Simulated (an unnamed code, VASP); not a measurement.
# Bi2Se3 in VASP and in the unnamed code

The input POSCAR:

```
Bi2Se3
1.0
    2.1126072404      1.2197143590      9.9494025410
   -2.1126072404      1.2197143590      9.9494025410
    0.0000000000     -2.4394287179      9.9494025410
Bi Se
2 3
Direct
    0.3976551175      0.3976551175      0.3976551175
    0.6023448825      0.6023448825      0.6023448825
    0.2179664609      0.2179664609      0.2179664609
    0.7820335391      0.7820335391      0.7820335391
    0.0000000000      0.0000000000      0.0000000000
```

INCAR.step1

```
ALGO     = Normal         # electronic algorithm
EDIFF    = 1E-4           # SCF threshold, eV
ENCUT    = 520            # plane-wave cutoff, eV
GGA      = PE             # functional
ISMEAR   = 0              # smearing method
LASPH    = T              # aspherical terms in the spheres
LCHARG   = F              # write CHGCAR
LREAL    = F              # projectors in reciprocal space
LWAVE    = T              # write WAVECAR
NBANDS   = 32             # bands
NELM     = 60             # most SCF steps
PREC     = Accurate       # precision mode
SIGMA    = 0.01           # smearing width, eV
```

Contents of INCAR.step2:

```
ALGO     = Normal         # electronic algorithm
EDIFF    = 1E-6           # SCF threshold, eV
ENCUT    = 520            # plane-wave cutoff, eV
ISIF     = 2              # what is computed and relaxed
ISMEAR   = 0              # smearing method
ISTART   = 1            
LASPH    = T              # aspherical terms in the spheres
LCHARG   = F              # write CHGCAR
LMIXTAU  = T            
LREAL    = F              # projectors in reciprocal space
LWAVE    = F              # write WAVECAR
METAGGA  = R2SCAN         # meta-GGA
NBANDS   = 32             # bands
NELM     = 60             # most SCF steps
PREC     = Accurate       # precision mode
SIGMA    = 0.01           # smearing width, eV
```

KPOINTS

```
k-points
0
Gamma
  8 8 8
```

Input for the unnamed code:

```yaml
crystal:
  lattice:
    - [2.1126072404, 1.219714359, 9.949402541]
    - [-2.1126072404, 1.219714359, 9.949402541]
    - [0.0, -2.4394287179, 9.949402541]
  atoms:
    - { symbol: Bi, position: [0.3976551175, 0.3976551175, 0.3976551175] }
    - { symbol: Bi, position: [0.6023448825, 0.6023448825, 0.6023448825] }
    - { symbol: Se, position: [0.2179664609, 0.2179664609, 0.2179664609] }
    - { symbol: Se, position: [0.7820335391, 0.7820335391, 0.7820335391] }
    - { symbol: Se, position: [0.0, 0.0, 0.0] }
kpoints:
  mp_grid: { grid: [8, 8, 8] }
  band_path:
    path:
      - [0.0, 0.0, 0.0]
      - [0.5, 0.5, 0.5]
      - [0.8233141803, 0.1766858197, 0.5]
      - [0.5, -0.1766858197, 0.1766858197]
      - [0.5, 0.0, 0.0]
      - [0.3383429098, -0.3383429098, 0.0]
      - [0.6616570902, 0.0, 0.3383429098]
      - [0.5, 0.0, 0.5]
    npoints: 1
hamiltonian:
  xc: r2scan
scf:
  occupations: { method: fixed }
  n_extra_bands: 5
output:
  forces: true
  stress: true
  eigenvalues: true
```

Change from the starting cell: hydrostatic strain +2.0%.

Alike in both runs: task single point; functional r2SCAN; k mesh 8 × 8 × 8; no spin polarisation.

|  | VASP | unnamed code |
| --- | --- | --- |
| version | VASP 6.6.1 | unnamed code |
| potentials or method | VASP PAW PBE potentials, release 64 (Bi_d, Se) | plane waves, PAW |
| plane-wave cutoff (eV) | 520 | 500 |
| occupations | gaussian, width 0.01 eV | fixed |
| valence electrons in the cell | 48 | 78 |

```csv
,VASP,unnamed code,unnamed code less VASP
gap on the k mesh at the Fermi level (eV),0.72,0.72,+0.004
pressure (GPa),-1.0,-1.0,-0.01
"traceless stress, the component that is largest in VASP (GPa)",0.76,0.76,+0.006
rms of the force components (eV/Å),0.016,0.022,+0.0060
```

VASP's potentials were made for PBE, not for r2SCAN. Atom by atom the forces differ by 0.006 eV/Å (rms over components). VASP's potentials hold 48 valence electrons a cell and the unnamed code's 78, so a difference there can come from the potentials and not from the codes.

Spin-orbit coupling is off throughout.

How long it took:

|  | VASP | unnamed code |
| --- | --- | --- |
| wall time | not given | 19 s |
| run on | 1 core | 2 threads |
| processor | Intel Xeon 6975P-C (Granite Rapids) | AMD EPYC 7R13 (Zen 3) |
| launch command | `mpirun -np 1 vasp_std > vasp.out` | `dft run input.yaml --threads 2 --pin off --max-ram 20275MiB --backend cpu --events-out ev --progress --plain --runs-dir out` |

Each run was timed once on a shared host, so it is rough. A run may also have computed things that aren't shown. The unnamed code was a development build.
